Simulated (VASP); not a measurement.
# BAs (zincblende type) (F-43m) in VASP: a series of runs

The runs below take BAs (zincblende type) through single point, with LDA.

Program: VASP 6.6.1. These are calculated values, not measurements. Logs are shortened: lines on timing, memory, paths and dates and some standing lists are left out, and cuts for length are marked.

### Step 1. The cell of the first run

It takes space group F-43m (No. 216, cubic). The conventional cell has a = 4.636 Å, b = 4.636 Å, c = 4.636 Å, α = 90.00°, β = 90.00°, γ = 90.00°. Within 2.7 Å of B (site symmetry -43m) lie 4 As at 2.01 Å. Within 2.7 Å of As (site symmetry -43m) lie 4 B at 2.01 Å.

### Step 2. Single point, LDA (12.45 Å³/atom)

INCAR reads:

```
PREC = Accurate
ENCUT = 500
EDIFF = 1E-6
ISMEAR = -1
SIGMA = 0.05
LREAL = F
LASPH = T
NELM = 120
ALGO = Normal
ISIF = 2
LWAVE = F
LCHARG = F
NBANDS = 11
GGA_COMPAT = F
```

KPOINTS reads:

```
regular mesh
0
Gamma
  15 15 15
```

POSCAR reads:

```
BAs
1.0
    0.0000000000      2.3179767790      2.3179767790
    2.3179767790      0.0000000000      2.3179767790
    2.3179767790      2.3179767790      0.0000000000
B As
1 1
Direct
    0.0000000000      0.0000000000      0.0000000000
    0.2500000000      0.2500000000      0.2500000000
```

Potentials or basis: VASP PAW LDA potentials, release 64 (B, As).

Command:

```console
$ cat potpaw_LDA.64/B/POTCAR potpaw_LDA.64/As/POTCAR > POTCAR
$ mpirun -np 1 vasp_std > vasp.out
```

OUTCAR:

```text
PREC = Accurate
   ENCUT = 500
   EDIFF = 1E-6
   ISMEAR = -1
   LREAL = F
   LASPH = T
   NELM = 120
   ISIF = 2

 ion  position               nearest neighbor table
   1  0.000  0.000  0.000-   2 2.01   2 2.01   2 2.01   2 2.01
   2  0.250  0.250  0.250-   1 2.01   1 2.01   1 2.01   1 2.01

  LATTYP: Found a face centered cubic cell.
 ALAT       =     4.6359535580

  Lattice vectors:

 A1 = (   0.0000000000,   2.3179767790,   2.3179767790)
 A2 = (   2.3179767790,   0.0000000000,   2.3179767790)
 A3 = (   2.3179767790,   2.3179767790,   0.0000000000)

Analysis of symmetry for initial positions (statically):
=====================================================================
 Subroutine PRICEL returns:
 Original cell was already a primitive cell.

 Routine SETGRP: Setting up the symmetry group for a
 face centered cubic supercell.

 Subroutine GETGRP returns: Found 24 space group operations
 (whereof 24 operations were pure point group operations)
 out of a pool of 48 trial point group operations.

The static configuration has the point symmetry T_d .

Analysis of symmetry for dynamics (positions and initial velocities):
=====================================================================
 Subroutine PRICEL returns:
 Original cell was already a primitive cell.

 Routine SETGRP: Setting up the symmetry group for a
 face centered cubic supercell.

 Subroutine GETGRP returns: Found 24 space group operations
 (whereof 24 operations were pure point group operations)
 out of a pool of 48 trial point group operations.

The dynamic configuration has the point symmetry T_d .

 Subroutine INISYM returns: Found 24 space group operations
 (whereof 24 operations are pure point group operations),
 and found     1 'primitive' translations

----------------------------------------------------------------------------------------

                                     Primitive cell

  volume of cell :      24.9091

  direct lattice vectors                    reciprocal lattice vectors
     0.000000000  2.317976779  2.317976779    -0.215705353  0.215705353  0.215705353
     2.317976779  0.000000000  2.317976779     0.215705353 -0.215705353  0.215705353
     2.317976779  2.317976779  0.000000000     0.215705353  0.215705353 -0.215705353

  length of vectors
     3.278114198  3.278114198  3.278114198     0.373612631  0.373612631  0.373612631

  position of ions in fractional coordinates (direct lattice)
     0.000000000  0.000000000  0.000000000
     0.250000000  0.250000000  0.250000000

[... 84 lines left out ...]
   POTIM  = 0.5000    time-step for ionic-motion
   TEBEG  =    0.0;   TEEND  =   0.0 temperature during run
   PSTRESS=    0.0 pullay stress
   NELECT =       8.0000    total number of electrons
   NUPDOWN=      -1.0000    fix difference up-down
   EMIN   =  10.00;   EMAX   =-10.00  energy-range for DOS
   EFERMI =   0.00;   METHOD = LEGACY
   ISMEAR =    -1;   SIGMA  =   0.05  broadening in eV -4-tet -1-fermi 0-gaus
   EFERMI_NEDOS =   21; number of points for ismear=-14 and -15
   IALGO  =     38    algorithm
   IMIX   =      4    mixing-type and parameters
     AMIX     =   0.40;   BMIX     =  1.00
     AMIX_MAG =   1.60;   BMIX_MAG =  1.00
  volume/ion in A,a.u.               =      12.45        84.05
  Fermi-wavevector in a.u.,A,eV,Ry     =   1.121121  2.118611 17.101324  1.256912
  Thomas-Fermi vector in A             =   2.257772
   LORBIT       =      0    0 simple, 1 ext, 2 COOP (PROOUT), +10 PAW based schemes
   GGA     = CA    functional components
   LHFCALC =     F    Hartree Fock is set to
   AEXX    =    0.0000 exact exchange contribution
   IVDW    =     0    specifies the selected vdW correction
   LEPSILON=     F    determine dielectric tensor
   LRPA    =     F    only Hartree local field effects (RPA)
 non-spin polarized calculation
  energy-cutoff  :      500.00
  volume of cell :       24.91
 maximum number of plane-waves:       643
   NGX = 11   NGY = 11   NGZ = 11

 number of electron       8.0000000 magnetization

 Free energy of the ion-electron system (eV)
  ---------------------------------------------------
  ext. energy  EPLUGINS =         0.00000000
  ---------------------------------------------------
  free energy    TOTEN  =       -12.86656326 eV

  energy without entropy =      -12.86656313  energy(sigma->0) =      -12.86656319

 E-fermi :   7.7170     XC(G=0): -11.1626

 val. band max:        7.2107396193   @ k =   0.0000   0.0000   0.0000
 cond. band min:       8.2504445978   @ k =   0.4000   0.4000   0.0000
 fundamental gap:      1.0397049785
 Fermi energy:         7.7169517381

 k-point     1 :       0.0000    0.0000    0.0000
  band No.  band energies     occupation
      1      -9.0130      2.00000
      2       7.2107      1.99992
      3       7.2107      1.99992
      4       7.2107      1.99992
      5      10.5824      0.00000
      6      10.5824      0.00000
      7      10.5824      0.00000
      8      13.0790      0.00000
      9      17.0437      0.00000
     10      20.6276      0.00000
     11      20.6276      0.00000
[... 309 lines left out ...]
 k-point    24 :       0.2000    0.1333    0.0000
  band No.  band energies     occupation
      1      -8.3070      2.00000
      2       4.3150      2.00000
      3       5.3409      2.00000
      4       5.6636      2.00000
      5       9.7249      0.00000
      6      12.7751      0.00000
      7      13.1000      0.00000
      8      13.7367      0.00000
      9      17.4761      0.00000
     10      19.5855      0.00000
     11      20.8264      0.00000

 [... further k-points ...]

------------------------ aborting loop because EDIFF is reached ----------------------------------------

  FORCE on cell =-STRESS in cart. coord.  units (eV):
  Direction    XX          YY          ZZ          XY          YZ          ZX
  --------------------------------------------------------------------------------------
  -------------------------------------------------------------------------------------
  Total        1.7929159      1.7929159      1.7929159      0.0000000      0.0000000      0.0000000
  in kB      115.3222888    115.3222888    115.3222888      0.0000000      0.0000000      0.0000000
  external PRESSURE =     115.3222888 kB  Pullay stress =       0.0000000 kB

 VOLUME and BASIS-vectors are now :
 -----------------------------------------------------------------------------
  energy-cutoff  :      500.00
  volume of cell :       24.91
      direct lattice vectors                 reciprocal lattice vectors
     0.000000000  2.317976779  2.317976779    -0.215705353  0.215705353  0.215705353
     2.317976779  0.000000000  2.317976779     0.215705353 -0.215705353  0.215705353
     2.317976779  2.317976779  0.000000000     0.215705353  0.215705353 -0.215705353

 POSITION                                       TOTAL-FORCE (eV/Angst)
 -----------------------------------------------------------------------------------
      0.00000      0.00000      0.00000         0.000000      0.000000      0.000000
      1.15899      1.15899      1.15899        -0.000000     -0.000000     -0.000000
 -----------------------------------------------------------------------------------
    total drift:                                0.000000      0.000000      0.000000

  FREE ENERGIE OF THE ION-ELECTRON SYSTEM (eV)
  ---------------------------------------------------
  free  energy   TOTEN  =       -12.8665632582 eV

  energy  without entropy=      -12.8665631294  energy(sigma->0) =      -12.86656319
```

stdout:

```text
POSCAR found type information on POSCAR B As
 POSCAR found :  2 types and       2 ions
 scaLAPACK will be used
 LDA part: xc-table for (Slater(with rela. corr.)+CA(PZ))
 , standard interpolation
 POSCAR, INCAR and KPOINTS ok, starting setup
 FFT: planning ... GRIDC
 FFT: planning ... GRID_SOFT
 FFT: planning ... GRID
 WAVECAR not read
 entering main loop
```

It took 9.7 s on 1 thread of Intel Xeon 8481C, shared host; peak memory 0.15 GiB.

Results:

```
Free energy            : -12.8666 eV
Pressure               : 11.5 GPa
Band gap on the k mesh : 1.04 eV (least direct gap 3.37 eV)
```

Caveat: the cell stands under pressure; an odd mesh through Γ misses points on the zone boundary, where band edges can lie.

### Step 3. Single point, LDA (9.54 Å³/atom)

This run uses another cell than the first one, of 9.54 Å³/atom.

INCAR reads:

```
SYSTEM = BAs
  PREC = Accurate
  ENCUT = 500
  EDIFF = 1E-6
  ISMEAR = -1
  SIGMA = 0.05
  LREAL = .FALSE.
  LASPH = .TRUE.
  NELM = 120
  ALGO = Normal
  ISIF = 2
  LWAVE = .FALSE.
  LCHARG = .TRUE.
  LELF = .TRUE.
  LVHAR = .TRUE.
  NBANDS = 11
  GGA_COMPAT = .FALSE.
```

KPOINTS reads:

```
regular mesh
0
G
  15 15 15
  0 0 0
```

POSCAR reads:

```
BAs
1.0
    0.0000000000      2.1208532966      2.1208532966
    2.1208532966      0.0000000000      2.1208532966
    2.1208532966      2.1208532966      0.0000000000
B As
1 1
Direct
    0.0000000000      0.0000000000      0.0000000000
    0.2500000000      0.2500000000      0.2500000000
```

Potentials or basis: VASP PAW LDA potentials, release 64 (B, As).

Command:

```console
$ cat potpaw_LDA.64/B/POTCAR potpaw_LDA.64/As/POTCAR > POTCAR
$ mpirun -np 1 vasp_std > vasp.out
```

OUTCAR:

```text
SYSTEM = BAs
   PREC = Accurate
   ENCUT = 500
   EDIFF = 1E-6
   ISMEAR = -1
   LREAL = .FALSE.
   LASPH = .TRUE.
   NELM = 120
   ISIF = 2

 ion  position               nearest neighbor table
   1  0.000  0.000  0.000-   2 1.84   2 1.84   2 1.84   2 1.84
   2  0.250  0.250  0.250-   1 1.84   1 1.84   1 1.84   1 1.84

  LATTYP: Found a face centered cubic cell.
 ALAT       =     4.2417065932

  Lattice vectors:

 A1 = (   0.0000000000,   2.1208532966,   2.1208532966)
 A2 = (   2.1208532966,   0.0000000000,   2.1208532966)
 A3 = (   2.1208532966,   2.1208532966,   0.0000000000)

Analysis of symmetry for initial positions (statically):
=====================================================================
 Subroutine PRICEL returns:
 Original cell was already a primitive cell.

 Routine SETGRP: Setting up the symmetry group for a
 face centered cubic supercell.

 Subroutine GETGRP returns: Found 24 space group operations
 (whereof 24 operations were pure point group operations)
 out of a pool of 48 trial point group operations.

The static configuration has the point symmetry T_d .

Analysis of symmetry for dynamics (positions and initial velocities):
[... 171 lines left out ...]
      4      10.8319      1.99885
      5      14.6938      0.00000
      6      14.6938      0.00000
      7      14.6938      0.00000
      8      20.1124      0.00000
      9      22.7084      0.00000
     10      25.5363      0.00000
     11      25.5363      0.00000
[... 309 lines left out ...]
 k-point    24 :       0.2000    0.1333    0.0000
  band No.  band energies     occupation
      1      -7.4201      2.00000
      2       7.4737      2.00000
      3       8.3765      2.00000
      4       9.1482      2.00000
      5      13.5762      0.00000
      6      17.7601      0.00000
      7      17.9149      0.00000
      8      18.2187      0.00000
      9      23.0336      0.00000
     10      25.6656      0.00000
     11      26.1652      0.00000

 [... further k-points ...]

------------------------ aborting loop because EDIFF is reached ----------------------------------------

  FORCE on cell =-STRESS in cart. coord.  units (eV):
  Direction    XX          YY          ZZ          XY          YZ          ZX
  --------------------------------------------------------------------------------------
  -------------------------------------------------------------------------------------
  Total       11.4648861     11.4648861     11.4648861     -0.0000000      0.0000000      0.0000000
  in kB      962.7609060    962.7609060    962.7609060     -0.0000000      0.0000000      0.0000000
  external PRESSURE =     962.7609060 kB  Pullay stress =       0.0000000 kB

 VOLUME and BASIS-vectors are now :
 -----------------------------------------------------------------------------
  energy-cutoff  :      500.00
  volume of cell :       19.08
      direct lattice vectors                 reciprocal lattice vectors
     0.000000000  2.120853297  2.120853297    -0.235754166  0.235754166  0.235754166
     2.120853297  0.000000000  2.120853297     0.235754166 -0.235754166  0.235754166
     2.120853297  2.120853297  0.000000000     0.235754166  0.235754166 -0.235754166

 POSITION                                       TOTAL-FORCE (eV/Angst)
 -----------------------------------------------------------------------------------
      0.00000      0.00000      0.00000        -0.000000      0.000000     -0.000000
      1.06043      1.06043      1.06043         0.000000     -0.000000      0.000000
 -----------------------------------------------------------------------------------
    total drift:                               -0.000000     -0.000000     -0.000000

  FREE ENERGIE OF THE ION-ELECTRON SYSTEM (eV)
  ---------------------------------------------------
  free  energy   TOTEN  =       -11.1980670880 eV

  energy  without entropy=      -11.1980658363  energy(sigma->0) =      -11.19806646
```

OSZICAR:

```text
N       E                     dE             d eps       ncg     rms          rms(c)
DAV:   1     0.133221251411E+02    0.13322E+02   -0.41128E+03  2648   0.652E+02
DAV:   2    -0.123444202946E+02   -0.25667E+02   -0.24440E+02  3382   0.119E+02
DAV:   3    -0.129624997769E+02   -0.61808E+00   -0.61662E+00  3303   0.165E+01
DAV:   4    -0.129635485193E+02   -0.10487E-02   -0.10487E-02  2987   0.751E-01
DAV:   5    -0.129635494733E+02   -0.95404E-06   -0.95401E-06  3179   0.242E-02    0.832E+00
DAV:   6    -0.114503991338E+02    0.15132E+01   -0.29949E+00  2910   0.845E+00    0.395E+00
DAV:   7    -0.112165052912E+02    0.23389E+00   -0.65308E-01  3124   0.411E+00    0.114E+00
DAV:   8    -0.111981386416E+02    0.18367E-01   -0.29124E-02  3014   0.107E+00    0.156E-01
DAV:   9    -0.111980768809E+02    0.61761E-04   -0.75873E-04  3205   0.187E-01    0.820E-02
DAV:  10    -0.111980673308E+02    0.95501E-05   -0.96299E-05  2862   0.515E-02    0.260E-02
DAV:  11    -0.111980670880E+02    0.24279E-06   -0.17956E-06  3083   0.994E-03
   1 F= -.11198067E+02 E0= -.11198066E+02  d E =-.125177E-05
```

stdout:

```text
POSCAR found type information on POSCAR B As
 POSCAR found :  2 types and       2 ions
 scaLAPACK will be used
 LDA part: xc-table for (Slater(with rela. corr.)+CA(PZ))
 , standard interpolation
 POSCAR, INCAR and KPOINTS ok, starting setup
 FFT: planning ... GRIDC
 FFT: planning ... GRID_SOFT
 FFT: planning ... GRID
 WAVECAR not read
 entering main loop
```

Wall time 12 s (1 thread of Intel Xeon 8481C, shared host); peak memory 0.14 GiB.

Results:

| Quantity | Value |
| --- | --- |
| Free energy | -11.1981 eV |
| Pressure | 96.3 GPa |
| Band gap on the k mesh | 0.79 eV (least direct gap 3.86 eV) |

Caveat: the cell stands under pressure; semilocal functionals underestimate gaps, and a narrow one can read as zero; an odd mesh through Γ misses points on the zone boundary, where band edges can lie.

### Step 4. Single point, LDA (8.48 Å³/atom)

This run uses another cell than the first one, of 8.48 Å³/atom.

INCAR reads:

```
SYSTEM = BAs
ALGO = Normal ; EDIFF = 1E-6
ENCUT = 500 ; GGA_COMPAT = .False.
ISIF = 2 ; ISMEAR = -1
LASPH = .True. ; LCHARG = .False.
LREAL = .False. ; LWAVE = .False.
NBANDS = 11 ; NELM = 120
PREC = Accurate ; SIGMA = 0.05
```

KPOINTS reads:

```
k-points
0
Gamma
  15 15 15
  0 0 0
```

POSCAR reads:

```
BAs
1.0
    0.0000000000      2.0391998371      2.0391998371
    2.0391998371      0.0000000000      2.0391998371
    2.0391998371      2.0391998371      0.0000000000
B As
1 1
Direct
    0.0000000000      0.0000000000      0.0000000000
    0.2500000000      0.2500000000      0.2500000000
```

Command:

```console
$ cat potpaw_LDA.64/B/POTCAR potpaw_LDA.64/As/POTCAR > POTCAR
$ mpirun -np 1 vasp_std > vasp.out
```

Wall time 13 s (1 thread of Intel Xeon 8481C, shared host); peak memory 0.14 GiB.

It converged, with:

- Free energy: -9.5132 eV
- Pressure: 163.5 GPa
- Band gap on the k mesh: 0.69 eV (least direct gap 4.13 eV)

Levels at points of the mesh, in eV from the valence-band top:
| k point | band 1 | band 2 | band 3 | band 4 | band 5 | band 6 | band 7 | band 8 | band 9 |
| --- | --- | --- | --- | --- | --- | --- | --- | --- | --- |
| (0.00, 0.00, 0.00) | -20.62 | 0.00 | 0.00 | 0.00 | 4.17 | 4.17 | 4.17 | 10.41 | 13.31 |

Caveat: the cell stands under pressure; semilocal functionals underestimate gaps, and a narrow one can read as zero; an odd mesh through Γ misses points on the zone boundary, where band edges can lie.

(Continued in part 2 of 2.)
